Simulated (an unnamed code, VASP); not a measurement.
One calculation of SrHf31O63, two programs

```xyz
95
Lattice="10.3232 0.0000 -0.0101 0.0000 10.4250 0.0000 -1.7858 0.0000 10.5552" Properties=species:S:1:pos:R:3 pbc="T T T"
Hf    0.7691    2.3946    3.7293
Hf    3.0201    4.9912    4.1565
Hf    3.4907    2.8415    1.5338
Hf    1.2592    0.2353    1.1103
Hf   -0.0653    2.3954    9.0352
Hf    2.1789    4.9902    9.4315
Hf    2.5611    2.7894    6.8160
Hf    0.2884    0.2703    6.3570
Hf    0.7810    7.5838    3.7208
Hf    3.0394   10.1985    4.1526
Hf    3.4878    8.0374    1.5210
Hf    1.2523    5.4338    1.0946
Hf   -0.1234    7.5713    9.0248
Hf    2.1770   10.1743    9.4401
Hf    2.3646    8.1349    6.7634
Hf    0.3477    5.3979    6.3595
Hf    5.9567    2.3770    3.7571
Hf    8.1751    5.0085    4.1926
Hf    8.6342    2.8431    1.5532
Hf    6.3978    0.2420    1.1141
Hf    5.0886    2.3713    9.0185
Hf    7.3044    4.9615    9.4683
Hf    7.7555    2.8236    6.8280
Hf    5.4999    0.1901    6.3863
Hf    5.9477    7.5853    3.7288
Hf    8.1556   10.2013    4.1908
Hf    8.6602    8.0557    1.5887
Hf    6.4171    5.4237    1.1032
Hf    5.1671    7.6895    9.1888
Hf    7.3567   10.2197    9.4647
Hf    7.7397    8.0166    6.7980
O     1.2944    3.8730    5.1106
O     2.3853    1.2738    2.7543
O     2.8700    1.3203    0.1193
O     1.8998    3.9440    2.5021
O     0.0362    1.7153    1.8292
O     4.6909    4.3401    0.7739
O     4.2574    3.5268    3.4239
O    -0.4515    0.9153    4.4851
O     0.5790    3.8679   10.4432
O     1.4752    1.2307    8.0472
O     1.9135    1.3311    5.3917
O     1.0174    3.9445    7.8106
O    -0.8490    1.7372    7.1335
O     3.5232    4.3071    6.0266
O     3.3562    3.4643    8.7222
O    -1.2797    0.9043    9.7677
O     1.3903    9.1240    5.1446
O     2.3547    6.4915    2.7187
O     2.8390    6.5379    0.0911
O     1.8914    9.1652    2.5132
O     0.0288    6.9205    1.8450
O     4.7333    9.4793    0.7238
O     4.2656    8.7931    3.3488
O    -0.3828    6.0899    4.4687
O     0.5805    9.0747   10.4166
O     1.5254    6.4941    8.0012
O     1.9364    6.6025    5.3958
O     0.9564    9.1808    7.7749
O    -0.8389    6.9335    7.1242
O     3.8032    9.3799    6.0284
O     3.3829    8.5988    8.5667
O    -1.3109    6.1157    9.7704
O     6.7079    3.7682    5.1231
O     7.5301    1.2806    2.7743
O     7.9847    1.3447    0.1313
O     7.0320    3.9587    2.5146
O     5.1886    1.7026    1.8336
O     9.8483    4.3202    0.7932
O     9.3799    3.5062    3.4179
O     4.7191    0.9086    4.5079
O     5.7081    3.8783   10.4720
O     6.6608    1.1954    8.0351
O     7.0752    1.2878    5.4272
O     6.2746    3.7966    7.9540
O     4.3023    1.6867    7.1197
O     8.9278    4.3583    6.1115
O     8.5924    3.5361    8.7285
O     3.8879    0.8298    9.7333
O     6.5631    9.0980    5.1656
O     7.5252    6.4712    2.7416
O     7.9893    6.5737    0.1864
O     7.0603    9.1840    2.5284
O     5.2167    6.9438    1.7684
O     9.8719    9.5366    0.8119
O     9.3935    8.7134    3.4589
O     4.6135    6.2521    4.3890
O     5.7618    9.1140   10.4944
O     6.6061    6.6003    8.1693
O     7.2150    6.6465    5.3029
O     6.1103    9.1133    7.8107
O     8.9229    9.5383    6.0828
O     8.5162    8.7265    8.7174
O     3.9359    6.0871    9.6049
Sr    5.4595    5.3884    6.4439
```

Alike in both runs: functional PBE; k mesh 1 × 1 × 1; no spin polarisation.

The unnamed code relaxed the structure, and its values are those at the end. VASP's run is a single point on that final structure, the one shown.

|  | VASP | unnamed code |
| --- | --- | --- |
| version | VASP 6.6.1 | unnamed code |
| potentials or method | VASP PAW PBE potentials, release 64 (Hf_pv, O, Sr_sv) | plane-wave PAW DFT |
| plane-wave cutoff (eV) | 520 | 420 |
| occupations | gaussian, width 0.01 eV | fixed |
| valence electrons in the cell | 698 | 1194 |

|  | VASP | unnamed code | unnamed code less VASP |
| --- | --- | --- | --- |
| gap on the k mesh at the Fermi level (eV) | 3.41 | 3.45 | +0.040 |
| rms of the force components (eV/Å) | 0.043 | 0.006 | -0.0377 |

VASP's potentials hold 698 valence electrons a cell and the unnamed code's 1194, so a difference there can come from the potentials and not from the codes.

Neither program's run includes spin-orbit coupling.

Cost of the runs:

- unnamed code: 15 s of wall time on 1 NVIDIA H100 GPU, with 4 threads of an AMD EPYC 7R13 (Zen 3).

Each time is that of a single run on a shared host, so it is rough. The unnamed code's time covers its whole relaxation, of 6 steps. The unnamed code was a development build.
